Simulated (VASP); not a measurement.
A run of VASP 6.6.1:

File INCAR:

```
SYSTEM = Sr
ALGO = Fast
EDIFF = 1E-6
ENCUT = 520
GGA = CA
ISIF = 2
ISMEAR = -1
LASPH = .TRUE.
LCHARG = .TRUE.
LELF = .TRUE.
LREAL = .FALSE.
LVHAR = .TRUE.
LWAVE = .FALSE.
NBANDS = 11
NELM = 80
PREC = Accurate
SIGMA = 0.05
```

Contents of KPOINTS:

```
k-points
0
G
  13 13 13
  0 0 0
```

Contents of POSCAR:

```
Sr
1.0
   -2.3801670000      2.4775910000      2.4246930000
    2.3779460000     -2.5185890000      2.4634700000
    2.3656120000      2.5040340000     -2.4656910000
Sr
1
Direct
    0.0136030000      0.0059810000     -0.0139020000
```

Potentials or basis: VASP PAW LDA potentials, release 64 (Sr_sv).

The run is started by

```bash
$ cat potpaw_LDA.64/Sr_sv/POTCAR > POTCAR
$ mpirun -np 1 vasp_std > vasp.out
```

Hardware: 1 thread of Intel(R) Xeon(R) Platinum 8488C (Sapphire Rapids), on a shared host.

Task: How long does it take, and how much memory?

Result: Wall time 5.8 min on 1 thread of Intel(R) Xeon(R) Platinum 8488C (Sapphire Rapids), on a shared host, peak memory 0.71 GiB. Counts: scf iterations 12, k points 1099.
